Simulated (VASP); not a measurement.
A run of VASP 6.6.1 is set up as follows.

File INCAR:

```
SYSTEM = Hf4ScN
PREC = Accurate ; ENCUT = 600
EDIFF = 1E-6 ; ISMEAR = 0
SIGMA = 0.1 ; LREAL = .FALSE.
LASPH = .TRUE. ; NELM = 120
ALGO = Normal ; ISIF = 2
LWAVE = .FALSE. ; LCHARG = .FALSE.
GGA = PE ; NBANDS = 37
GGA_COMPAT = .FALSE.
```

Contents of KPOINTS:

```
regular mesh
0
G
  4 4 4
  0 0 0
```

POSCAR

```
Hf4ScN
1.0
    4.3950909800      0.0000000000      0.0000000000
    0.0000000000      4.3950909800      0.0000000000
    0.0000000000      0.0000000000      5.3094755900
Hf Sc N
4 1 1
Direct
    0.0000000000      0.5000000000      0.2840349700
    0.5000000000      0.0000000000      0.7159650300
    0.0000000000      0.5000000000      0.7159650300
    0.5000000000      0.0000000000      0.2840349700
    0.5000000000      0.5000000000      0.5000000000
    0.0000000000      0.0000000000      0.5000000000
```

Potentials or basis: VASP PAW PBE potentials, release 64 (Hf_pv, Sc_sv, N).

The run is started by

```console
$ cat potpaw_PBE.64/Hf_pv/POTCAR potpaw_PBE.64/Sc_sv/POTCAR potpaw_PBE.64/N/POTCAR > POTCAR
$ mpirun -np 1 vasp_std > vasp.out
```

(1) Predict the largest force.

(2) What does it give for the band gap on the k mesh?

Answers

(1) 8.839 eV/Å.

(2) zero (bands 28 and 29 overlap by 1.55 eV).

Caveat: spin-orbit coupling is left out, which moves the levels of the heavy elements; forces of over 1 eV/Å act on the atoms, so gaps and moduli don't describe the material at rest.

Cost: the PBE single point behind this (6 atoms in its input) took 3.1 min on one MPI rank of Intel Xeon 8259CL. The host was shared with other jobs.
